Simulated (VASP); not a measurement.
Runs of VASP 6.6.1 on InO. The structure is that of space group P-6m2 (No. 187), or close to it. The cells are those of the table. 

| cell | k mesh | cutoff (eV) | gap on the mesh (eV) | largest force (eV/Å) |
| --- | --- | --- | --- | --- |
| a = 3.454, b = 3.454, c = 15.480 Å, angles 90.0, 90.0, 120.0°, 4 atoms | 15 × 15 × 2 | 600 | 0.37 | 0.37 |
| a = 3.540, b = 3.540, c = 15.480 Å, angles 90.0, 90.0, 120.0°, 4 atoms | 12 × 12 × 2 | 520 | 0.33 | 0.72 |
| a = 3.626, b = 3.626, c = 15.480 Å, angles 90.0, 90.0, 120.0°, 4 atoms | 12 × 12 × 2 | 520 | 0.21 | 0.98 |
| a = 3.626, b = 3.626, c = 15.083 Å, angles 90.0, 90.0, 120.0°, 4 atoms | 12 × 12 × 2 | 520 | 0.20 | 1.20 |
| a = 3.540, b = 3.540, c = 15.877 Å, angles 90.0, 90.0, 120.0°, 4 atoms | 12 × 12 × 2 | 520 | (a) | 0.87 |
| a = 3.454, b = 3.454, c = 16.274 Å, angles 90.0, 90.0, 120.0°, 4 atoms | 12 × 12 × 2 | 520 | 0.20 | 0.70 |
| a = 3.454, b = 3.454, c = 16.671 Å, angles 90.0, 90.0, 120.0°, 4 atoms | 12 × 12 × 2 | 520 | (b) | 0.86 |

Alike in all rows: task single point; level LDA; potentials or basis VASP PAW LDA potentials, release 64 (In_d, O); no spin polarisation; smearing gaussian 0.03 eV.

Problem. Estimate the missing entries.

Solution. (a) 0.29; (b) 0.11.

Caveats: there is no dipole correction, which matters where the two faces differ; spin-orbit coupling is left out, which moves the levels of the heavy elements.

A k mesh can miss the band edges, and the runs leave out spin-orbit coupling on In.

Run times: 7 timed runs behind this (LDA single point; inputs of 4 atoms) took 1.8 to 5.1 min of wall time each (median 2.4 min), on one MPI rank of Intel Xeon 6975P-C (Granite Rapids) or Intel Xeon Platinum 8259CL (Skylake/Cascade Lake). Launch command: `mpirun -np 1 vasp_std > vasp.out`. The hosts were shared, so the times are rough.
